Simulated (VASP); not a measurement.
The system is ZnSn4N.

```
Zn Sn N
1.0
     0.00000    3.99106    3.99106
     3.99106    0.00000    3.99106
     3.99106    3.99106    0.00000
Zn Sn N
1 4 1
Direct
  0.00000 0.00000 0.00000
  0.13100 0.62300 0.62300
  0.62300 0.62300 0.62300
  0.62300 0.13100 0.62300
  0.62300 0.62300 0.13100
  0.25000 0.25000 0.25000
```

The cell was generated, and may not be a known phase.

```yaml
Program: VASP 6.6.1
Task: relaxation of cell and atoms
Functional: PBE
Potentials_or_basis: VASP PAW PBE potentials, release 64 (Zn, Sn_d, N)
Cutoff: 600 eV
k_mesh: 4 × 4 × 4
Occupations: gaussian, width 0.1 eV
Spin: no spin polarisation
```

At the start: pressure 13.9 GPa; volume 21.19 Å³/atom.

How do energy, volume and symmetry change on relaxing?

Over 5 steps the energy falls by 175.0 meV/atom and the volume is 26.05 Å³/atom (+22.9 %); space group F-43m (No. 216, to 0.1 Å) before and after.

The path:
| step | energy change (eV) | largest force (eV/Å) | pressure (GPa) | volume (Å³) |
| --- | --- | --- | --- | --- |
| 1 | 0.0000 | 1.1383 | 13.86 | 127.14 |
| 2 | -0.9614 | 0.6089 | -1.73 | 163.96 |
| 3 | -1.0331 | 0.4200 | 0.53 | 153.87 |
| 4 | -1.0332 | 0.4368 | 0.35 | 154.54 |
| 5 | -1.0502 | 0.0154 | -0.16 | 156.31 |

Final structure:
```
Zn Sn N
1.0
     0.00000    4.27545    4.27545
     4.27545    0.00000    4.27545
     4.27545    4.27545    0.00000
Zn Sn N
1 4 1
Direct
  0.00000 0.00000 0.00000
  0.12564 0.62479 0.62479
  0.62479 0.62479 0.62479
  0.62479 0.12564 0.62479
  0.62479 0.62479 0.12564
  0.25000 0.25000 0.25000
```

Caveat: the volume moved by over 15 % at a fixed basis, so the end points are rough.

Timing: the PBE cell relaxation behind this (6 atoms in its input) took 6.7 min of wall time on one MPI rank of Intel Xeon 8259CL. The command was `mpirun -np 1 vasp_std > vasp.out`. The host was shared with other jobs.
